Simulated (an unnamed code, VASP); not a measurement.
# TiNb3B: VASP beside the unnamed code

```
Ti Nb B
1.0
     4.56641    0.00000    0.00000
     0.00000    4.56641    0.00000
     0.00000    0.00000    4.56641
Ti Nb B
1 3 1
Direct
  0.50000 0.50000 0.50000
  0.00000 0.50000 0.50000
  0.50000 0.00000 0.50000
  0.50000 0.50000 0.00000
  0.00000 0.00000 0.00000
```

Change from the starting cell: species swapped into the Yb3SnO type (Pm-3m, No. 221).

Alike in both runs: functional PBE; k mesh 4 × 4 × 4; occupations gaussian, width 0.1 eV; no spin polarisation.

The unnamed code relaxed the structure, and its values are those at the end. VASP's run is a single point on that final structure, the one shown.

|  | VASP | unnamed code |
| --- | --- | --- |
| version | VASP 6.6.1 | unnamed code |
| potentials or method | VASP PAW PBE potentials, release 64 (Ti_sv, Nb_sv, B) | scalar-relativistic, plane waves, PAW |
| plane-wave cutoff (eV) | 640 | 420 |
| valence electrons in the cell | 54 | 54 |

The unnamed code gave:

- gap on the k mesh at the Fermi level (eV): none
- pressure (GPa): 0.2

Question: Which values does VASP return?

Answer: gap on the k mesh at the Fermi level (eV): none; pressure (GPa): 0.1.

A gap of «none» marks a metal or a gap that the smearing closes.

Time and hardware:

|  | VASP | unnamed code |
| --- | --- | --- |
| wall time | not given | 7.8 s |
| run on | 4 cores (one MPI rank each) | 1 thread |
| processor | Intel Xeon 6975P-C (Granite Rapids) | AMD EPYC 7R43 (Zen 3) |
| launch command | `mpirun -np 4 vasp_std > vasp.out` | `dft run input.yaml --threads 1 --pin off --max-ram 2560MiB --backend cpu --events-out ev --progress --plain --runs-dir out` |

Each time is that of a single run on a host shared with other jobs, which can slow it. The unnamed code's time covers its whole relaxation, of 6 steps. The unnamed code was a development build. These times show the scale of the cost.
